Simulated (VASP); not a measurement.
# WSeS in VASP: notebook, part 2 of 2

VASP 6.6.1.

### 4 Single point, PBE

This run uses another cell than the first one.

The input, INCAR:

```
SYSTEM = WSeS
ALGO     = Normal         ! electronic algorithm
DIPOL    = 0.5 0.5 0.438
EDIFF    = 1E-6           ! SCF threshold, eV
ENCUT    = 400            ! plane-wave cutoff, eV
GGA      = PE             ! functional
GGA_COMPAT= .FALSE.      
IDIPOL   = 3            
ISIF     = 2              ! what is computed and relaxed
ISMEAR   = 0              ! smearing method
LASPH    = .TRUE.         ! aspherical terms in the spheres
LCHARG   = .FALSE.        ! write CHGCAR
LDIPOL   = .TRUE.       
LREAL    = .FALSE.        ! projectors in reciprocal space
LWAVE    = .FALSE.        ! write WAVECAR
NBANDS   = 20             ! bands
NELM     = 120            ! most SCF steps
NELMDL   = -8           
PREC     = Accurate       ! precision mode
SIGMA    = 0.02           ! smearing width, eV
```

The input, KPOINTS:

```
k-points
0
G
  12 12 1
  0 0 0
```

The input, POSCAR:

```
WSeS
1.0
    3.2481130310      0.0000000029      0.0000000000
   -1.6240565180      2.8129483977      0.0000000000
    0.0000000000      0.0000000000     30.2471193398
W Se S
1 1 1
Direct
    0.3333333333      0.6666666667      0.4400681027
    0.6666666667      0.3333333333      0.3833879189
    0.6666666667      0.3333333333      0.4909287277
```

Potentials or basis: VASP PAW PBE potentials, release 64 (W_sv, Se, S).

Command:

```console
cat potpaw_PBE.64/W_sv/POTCAR potpaw_PBE.64/Se/POTCAR potpaw_PBE.64/S/POTCAR > POTCAR
mpirun -np 1 vasp_std > vasp.out
```

OUTCAR:

```text
SYSTEM = WSeS
   EDIFF = 1E-6
   ENCUT = 400
   GGA = PE
   ISIF = 2
   ISMEAR = 0
   LASPH = .TRUE.
   LREAL = .FALSE.
   NELM = 120
   NELMDL = -8
   PREC = Accurate

 ion  position               nearest neighbor table
   1  0.333  0.667  0.440-   3 2.43   3 2.43   3 2.43   2 2.54   2 2.54   2 2.54
   2  0.667  0.333  0.383-   1 2.54   1 2.54   1 2.54
   3  0.667  0.333  0.491-   1 2.43   1 2.43   1 2.43

  LATTYP: Found a hexagonal cell.
 ALAT       =     3.2481130310
 C/A-ratio  =     9.3122126758

  Lattice vectors:

 A1 = (   3.2481130310,   0.0000000029,   0.0000000000)
 A2 = (  -1.6240565180,   2.8129483977,   0.0000000000)
 A3 = (   0.0000000000,   0.0000000000,  30.2471193398)

Analysis of symmetry for initial positions (statically):
=====================================================================
 Subroutine PRICEL returns:
 Original cell was already a primitive cell.

 Routine SETGRP: Setting up the symmetry group for a
 hexagonal supercell.

 Subroutine GETGRP returns: Found  6 space group operations
 (whereof  6 operations were pure point group operations)
 out of a pool of 24 trial point group operations.

[... 166 lines left out ...]
 cond. band min:      -1.2656744338   @ k =   0.3333   0.3333   0.0000
 fundamental gap:      1.7133848316
 Fermi energy:        -2.7619443346

 k-point     1 :       0.0000    0.0000    0.0000
  band No.  band energies     occupation
      1     -77.0102      2.00000
      2     -41.2389      2.00000
      3     -41.1082      2.00000
      4     -41.1082      2.00000
      5     -17.7199      2.00000
      6     -16.2333      2.00000
[... 426 lines left out ...]
     19       3.7951      0.00000
     20       6.1113      0.00000

------------------------ aborting loop because EDIFF is reached ----------------------------------------

 vacuum level on the upper side and lower side of the slab       (xc-potential included)         0.336        -0.352

  FORCE on cell =-STRESS in cart. coord.  units (eV):
  Direction    XX          YY          ZZ          XY          YZ          ZX
  --------------------------------------------------------------------------------------
  -------------------------------------------------------------------------------------
  Total        0.1654895      0.1654895      0.0645945      0.0000000      0.0000000     -0.0000000
  in kB        0.9594099      0.9594099      0.3744804      0.0000000      0.0000000     -0.0000000
  external PRESSURE =       0.7644334 kB  Pullay stress =       0.0000000 kB

 VOLUME and BASIS-vectors are now :
 -----------------------------------------------------------------------------
  energy-cutoff  :      400.00
  volume of cell :      276.36
      direct lattice vectors                 reciprocal lattice vectors
     3.248113031  0.000000003  0.000000000     0.307871059  0.177749439  0.000000000
    -1.624056518  2.812948398  0.000000000    -0.000000000  0.355498878  0.000000000
     0.000000000  0.000000000 30.247119340     0.000000000  0.000000000  0.033061000

 POSITION                                       TOTAL-FORCE (eV/Angst)
 -----------------------------------------------------------------------------------
     -0.00000      1.87530     13.31079         0.000000      0.000000      0.039078
      1.62406      0.93765     11.59638         0.000000      0.000000     -0.045771
      1.62406      0.93765     14.84918        -0.000000     -0.000000      0.006693
 -----------------------------------------------------------------------------------
    total drift:                               -0.000000     -0.000000      0.000055

  FREE ENERGIE OF THE ION-ELECTRON SYSTEM (eV)
  ---------------------------------------------------
  free  energy   TOTEN  =       -22.6172313629 eV

  energy  without entropy=      -22.6172313629  energy(sigma->0) =      -22.61723136

 vacuum level on the upper side and lower side of the slab         2.768         2.065
```

Run time: 76 s. Hardware: 1 thread of Intel Xeon 8481C, shared host; peak memory 0.37 GiB.

What came out:

```yaml
Free_energy: -22.6172 eV
Largest_force: 0.046 eV/Å
Band_gap_on_the_k_mesh: 1.71 eV
```

Forces in eV/Å, atoms in the order of the input:
```
W    0.000  0.000  0.039
Se   0.000  0.000 -0.046
S    0.000  0.000  0.007
```

Caveat: spin-orbit coupling is left out, which moves the levels of the heavy elements.

### 5 Summary

```tsv
level	cell	smearing	gap on the mesh (eV)	largest force (eV/Å)
PBEsol	a = 3.207, b = 3.207, c = 30.299 Å, angles 90.0, 90.0, 120.0°, 3 atoms, atomic positions A	gaussian 0.02 eV	1.83	0.06
PBE	a = 3.248, b = 3.248, c = 26.447 Å, angles 90.0, 90.0, 120.0°, 3 atoms, atomic positions B	gaussian 0.05 eV	1.68	0.35
PBE	a = 3.248, b = 3.248, c = 30.247 Å, angles 90.0, 90.0, 120.0°, 3 atoms, atomic positions C	gaussian 0.02 eV	1.71	0.05
```

Alike in all rows: task single point; potentials or basis VASP PAW PBE potentials, release 64 (W_sv, Se, S); no spin polarisation; k mesh 12 × 12 × 1; cutoff (eV) 400.

Caveats: spin-orbit coupling is left out, which moves the levels of the heavy elements; the PAW data sets were made with another functional, which shifts forces and pressure a little (at least some runs).

Total energies depend on the potentials used, so only differences within one code and one set of settings carry meaning.
